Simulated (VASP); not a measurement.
# As (P6_3mc) in VASP: notebook, part 2 of 2

VASP 6.6.1.

## (3) Relaxation of cell and atoms, PBE

This run uses another cell than the first one, of 25.75 Å³/atom.

The input, INCAR:

```
SYSTEM = As
PREC = Accurate
ENCUT = 600
EDIFF = 1E-7
ISMEAR = 0
SIGMA = 0.1
LREAL = .False.
LASPH = .True.
NELM = 100
ALGO = Normal
ISIF = 3
LWAVE = .False.
LCHARG = .False.
GGA = PE
IBRION = 2
NSW = 100
EDIFFG = -0.01
```

The input, KPOINTS:

```
Automatic mesh
0
Gamma
  15 15 6
  0 0 0
```

The input, POSCAR:

```
As
1.0
    3.6589568534      0.0000000000      0.0000000000
   -1.8294784267      3.1687495864      0.0000000000
    0.0000000000      0.0000000000      8.8820638856
As
4
Direct
    0.0000000000      0.0000000000      0.9256874942
    0.0000000000      0.0000000000      0.4256874942
    0.3333333333      0.6666666667      0.0793125058
    0.6666666667      0.3333333333      0.5793125058
```

Potentials or basis: VASP PAW PBE potentials, release 64 (As).

Launch:

```sh
cat potpaw_PBE.64/As/POTCAR > POTCAR
mpirun -np 1 vasp_std > vasp.out
```

OUTCAR:

```text
SYSTEM = As
   PREC = Accurate
   ENCUT = 600
   EDIFF = 1E-7
   ISMEAR = 0
   LREAL = .False.
   LASPH = .True.
   NELM = 100
   ISIF = 3
   GGA = PE
   IBRION = 2
   NSW = 100
   EDIFFG = -0.01

 ion  position               nearest neighbor table
   1  0.000  0.000  0.926-   3 2.51   3 2.51   3 2.51
   2  0.000  0.000  0.426-   4 2.51   4 2.51   4 2.51
   3  0.333  0.667  0.079-   1 2.51   1 2.51   1 2.51
   4  0.667  0.333  0.579-   2 2.51   2 2.51   2 2.51

  LATTYP: Found a hexagonal cell.
 ALAT       =     3.6589568534
 C/A-ratio  =     2.4274852756

  Lattice vectors:

 A1 = (   3.6589568534,   0.0000000000,   0.0000000000)
 A2 = (  -1.8294784267,   3.1687495864,   0.0000000000)
 A3 = (   0.0000000000,   0.0000000000,   8.8820638856)

Analysis of symmetry for initial positions (statically):
=====================================================================
 Subroutine PRICEL returns:
 Original cell was already a primitive cell.

 Routine SETGRP: Setting up the symmetry group for a
 hexagonal supercell.

 Subroutine GETGRP returns: Found 12 space group operations
 (whereof  6 operations were pure point group operations)
 out of a pool of 24 trial point group operations.

The static configuration has the point symmetry C_3v.
 The point group associated with its full space group is C_6v.

Analysis of symmetry for dynamics (positions and initial velocities):
=====================================================================
 Subroutine PRICEL returns:
 Original cell was already a primitive cell.

 Routine SETGRP: Setting up the symmetry group for a
 hexagonal supercell.

 Subroutine GETGRP returns: Found 12 space group operations
 (whereof  6 operations were pure point group operations)
 out of a pool of 24 trial point group operations.

The dynamic configuration has the point symmetry C_3v.
 The point group associated with its full space group is C_6v.

 Subroutine INISYM returns: Found 12 space group operations
 (whereof  6 operations are pure point group operations),
 and found     1 'primitive' translations

----------------------------------------------------------------------------------------

                                     Primitive cell

  volume of cell :     102.9815

  direct lattice vectors                    reciprocal lattice vectors
     3.658956853  0.000000000  0.000000000     0.273301938  0.157790948  0.000000000
    -1.829478427  3.168749586  0.000000000     0.000000000  0.315581895  0.000000000
     0.000000000  0.000000000  8.882063886     0.000000000  0.000000000  0.112586445

  length of vectors
     3.658956853  3.658956853  8.882063886     0.315581895  0.315581895  0.112586445

  position of ions in fractional coordinates (direct lattice)
     0.000000000  0.000000000  0.925687494
     0.000000000  0.000000000  0.425687494
     0.333333333  0.666666667  0.079312506
     0.666666667  0.333333333  0.579312506

  ion indices of the primitive-cell ions
[... 60 lines left out ...]
   number of dos      NEDOS =    301   number of ions     NIONS =      4
   total plane-waves  NPLWV =  64800
   dimension x,y,z NGX =    30 NGY =   30 NGZ =   72
   dimension x,y,z NGXF=    60 NGYF=   60 NGZF=  144
   ions per type =               4
   NGX,Y,Z   is equivalent  to a cutoff of  13.63, 13.63, 13.48 a.u.
   NGXF,Y,Z  is equivalent  to a cutoff of  27.26, 27.26, 26.95 a.u.
 SYSTEM =  As
   PREC   = accura    normal or accurate (medium, high low for compatibility)
   ISTART =      0    job   : 0-new  1-cont  2-samecut
   ICHARG =      2    charge: 1-file 2-atom 10-const
   ISPIN  =      1    spin polarized calculation?
   LNONCOLLINEAR =      F non collinear calculations
   LSORBIT =      F    spin-orbit coupling
   LASPH  =      T    aspherical Exc in radial PAW
   ENCUT  =  600.0 eV  44.10 Ry    6.64 a.u.   7.31  7.31 17.74*2*pi/ulx,y,z
   NELM   =    100;   NELMIN=  2; NELMDL= -5     # of ELM steps
   EDIFF  = 0.1E-06   stopping-criterion for ELM
   LREAL  =      F    real-space projection
   EDIFFG = -.1E-01   stopping-criterion for IOM
   NSW    =    100    number of steps for IOM
   IBRION =      2    ionic relax: 0-MD 1-quasi-New 2-CG
   NFREE  =      1    steps in history (QN), initial steepest desc. (CG)
   ISIF   =      3    stress and relaxation
   ISYM   =      2    0-nonsym 1-usesym 2-fastsym
   POTIM  = 0.5000    time-step for ionic-motion
   TEBEG  =    0.0;   TEEND  =   0.0 temperature during run
   PSTRESS=    0.0 pullay stress
   NELECT =      20.0000    total number of electrons
   NUPDOWN=      -1.0000    fix difference up-down
   EMIN   =  10.00;   EMAX   =-10.00  energy-range for DOS
   EFERMI =   0.00;   METHOD = LEGACY
   ISMEAR =     0;   SIGMA  =   0.10  broadening in eV -4-tet -1-fermi 0-gaus
   EFERMI_NEDOS =   21; number of points for ismear=-14 and -15
   IALGO  =     38    algorithm
   IMIX   =      4    mixing-type and parameters
     AMIX     =   0.40;   BMIX     =  1.00
     AMIX_MAG =   1.60;   BMIX_MAG =  1.00
  volume/ion in A,a.u.               =      25.75       173.74
  Fermi-wavevector in a.u.,A,eV,Ry     =   0.948051  1.791557 12.228931  0.898801
  Thomas-Fermi vector in A             =   2.076203
   LORBIT       =      0    0 simple, 1 ext, 2 COOP (PROOUT), +10 PAW based schemes
   GGA     = PE    functional components
   LHFCALC =     F    Hartree Fock is set to
   AEXX    =    0.0000 exact exchange contribution
   IVDW    =     0    specifies the selected vdW correction
   LEPSILON=     F    determine dielectric tensor
   LRPA    =     F    only Hartree local field effects (RPA)
 conjugate gradient relaxation of ions
 non-spin polarized calculation
 Gauss-broadening in eV      SIGMA  =   0.10
  energy-cutoff  :      600.00
  volume of cell :      102.98
 maximum number of plane-waves:      3492
 NGX is ok and might be reduce to    30

--------------------------------------- Ionic step        1  -------------------------------------------

 number of electron      19.9999999 magnetization

 Free energy of the ion-electron system (eV)
  ---------------------------------------------------
  ext. energy  EPLUGINS =         0.00000000
  ---------------------------------------------------
  free energy    TOTEN  =       -18.67153071 eV

  energy without entropy =      -18.66932643  energy(sigma->0) =      -18.67042857

------------------------ aborting loop because EDIFF is reached ----------------------------------------

  FORCE on cell =-STRESS in cart. coord.  units (eV):
  Direction    XX          YY          ZZ          XY          YZ          ZX
  --------------------------------------------------------------------------------------
  -------------------------------------------------------------------------------------
  Total        0.1562795      0.1562795      0.3630355      0.0000000      0.0000000     -0.0000000
  in kB        2.4313843      2.4313843      5.6480760      0.0000000      0.0000000     -0.0000000
  external PRESSURE =       3.5036149 kB  Pullay stress =       0.0000000 kB
[... 139 lines left out ...]
--------------------------------------- Ionic step        5  -------------------------------------------

 number of electron      19.9999999 magnetization

 Free energy of the ion-electron system (eV)
  ---------------------------------------------------
  ext. energy  EPLUGINS =         0.00000000
  ---------------------------------------------------
  free energy    TOTEN  =       -18.67304687 eV

  energy without entropy =      -18.67081752  energy(sigma->0) =      -18.67193219

 E-fermi :   3.9598     XC(G=0):  -9.0320

 val. band max:        3.8948664766   @ k =   0.4000   0.0000   0.1667
 cond. band min:       3.9778500329   @ k =   0.4667   0.0000   0.0000
 fundamental gap:      0.0829835562
 Fermi energy:         3.9598003028

 k-point     1 :       0.0000    0.0000    0.0000
  band No.  band energies     occupation
      1     -10.6689      2.00000
      2     -10.3751      2.00000
      3      -5.1195      2.00000
      4      -3.5367      2.00000
      5       0.9930      2.00000
      6       2.5401      2.00000
      7       2.5401      2.00000
      8       2.6891      2.00000
      9       2.6891      2.00000
     10       4.0769      0.09762
     11       4.6024      0.00000
     12       5.1758      0.00000
     13       5.9549      0.00000
     14       5.9549      0.00000
[... 377 lines left out ...]
      1      -7.8914      2.00000
      2      -7.7608      2.00000
      3      -6.5724      2.00000
      4      -6.5152      2.00000
      5      -1.1733      2.00000
      6      -1.1028      2.00000
      7      -0.1740      2.00000
      8       0.3161      2.00000
      9       1.4103      2.00000
     10       1.5296      2.00000
     11       5.1206      0.00000
     12       5.2346      0.00000
     13       6.0872      0.00000
     14       6.4354      0.00000

 [... further k-points ...]
[... 5 lines left out ...]
  --------------------------------------------------------------------------------------
  -------------------------------------------------------------------------------------
  Total       -0.0229655     -0.0229655      0.0059766      0.0000000      0.0000000     -0.0000000
  in kB       -0.3561857     -0.3561857      0.0926945      0.0000000      0.0000000     -0.0000000
  external PRESSURE =      -0.2065590 kB  Pullay stress =       0.0000000 kB
[... 19 lines left out ...]
  FREE ENERGIE OF THE ION-ELECTRON SYSTEM (eV)
  ---------------------------------------------------
  free  energy   TOTEN  =       -18.6730468670 eV

  energy  without entropy=      -18.6708175174  energy(sigma->0) =      -18.67193219

 reached required accuracy - stopping structural energy minimisation
```

CONTCAR:

```text
As
   1.00000000000000
     3.6598065004199216    0.0000000000000000   -0.0000000000000000
    -1.8299032502099608    3.1694854023035055    0.0000000000000000
     0.0000000000000000    0.0000000000000000    8.9055925346543194
  As
     4
Direct
     0.0000000000000000    0.0000000000000000    0.9252503316815787
     0.0000000000000000    1.0000000000000000    0.4252503316815788
     0.3333333332999970    0.6666666667000030    0.0797496683184167
     0.6666666667000030    0.3333333332999970    0.5797496683184168

  0.00000000E+00  0.00000000E+00  0.00000000E+00
  0.00000000E+00  0.00000000E+00  0.00000000E+00
  0.00000000E+00  0.00000000E+00  0.00000000E+00
  0.00000000E+00  0.00000000E+00  0.00000000E+00
```

It took 7.3 min on 1 thread of Intel Xeon Platinum 8488C (Sapphire Rapids), shared host; peak memory 0.36 GiB.

Results:

| Quantity | Value |
| --- | --- |
| Free energy | -18.6730 eV |
| Relaxed volume | 25.83 Å³/atom |
| Relaxed cell | a = 3.660 Å, b = 3.660 Å, c = 8.906 Å, α = 90.00°, β = 90.00°, γ = 120.00° |
| Space group after relaxing (to 0.1 Å) | P6_3mc (No. 186) |
| Energy gained by relaxing | 0.4 meV/atom |
| Ionic steps | 5 |
| Pressure after relaxing | 0.0 GPa |
| Band gap on the k mesh | zero (bands 10 and 11 overlap by 0.69 eV) |

The path:
| step | energy change (eV) | largest force (eV/Å) | pressure (GPa) | volume (Å³) |
| --- | --- | --- | --- | --- |
| 1 | 0.0000 | 0.1312 | 0.35 | 102.98 |
| 2 | -0.0003 | 0.1019 | -0.43 | 103.82 |
| 3 | -0.0014 | 0.0086 | -0.06 | 103.42 |
| 4 | -0.0014 | 0.0061 | -0.07 | 103.43 |
| 5 | -0.0015 | 0.0008 | -0.02 | 103.30 |

Final structure:
```
As
1.0
     3.65981    0.00000    0.00000
    -1.82990    3.16949    0.00000
     0.00000    0.00000    8.90559
As
4
Direct
  0.00000 0.00000 0.92525
  0.00000 0.00000 0.42525
  0.33333 0.66667 0.07975
  0.66667 0.33333 0.57975
```

Levels at points of the mesh, in eV from the Fermi level:
| k point | band 6 | band 7 | band 8 | band 9 | band 10 | band 11 | band 12 | band 13 | band 14 |
| --- | --- | --- | --- | --- | --- | --- | --- | --- | --- |
| (0.00, 0.00, 0.00) | -1.42 | -1.42 | -1.27 | -1.27 | 0.12 | 0.64 | 1.22 | 2.00 | 2.00 |
| (0.00, 0.00, 0.50) | -1.57 | -1.35 | -1.35 | -1.35 | -1.35 | 1.17 | 1.17 | 2.15 | 2.15 |

Caveat: this functional lacks dispersion, which binds layers or chains, so the pressure and a relaxed spacing across them are unreliable.

The gap in the log of VASP goes by the Fermi energy; the results here count the filled bands.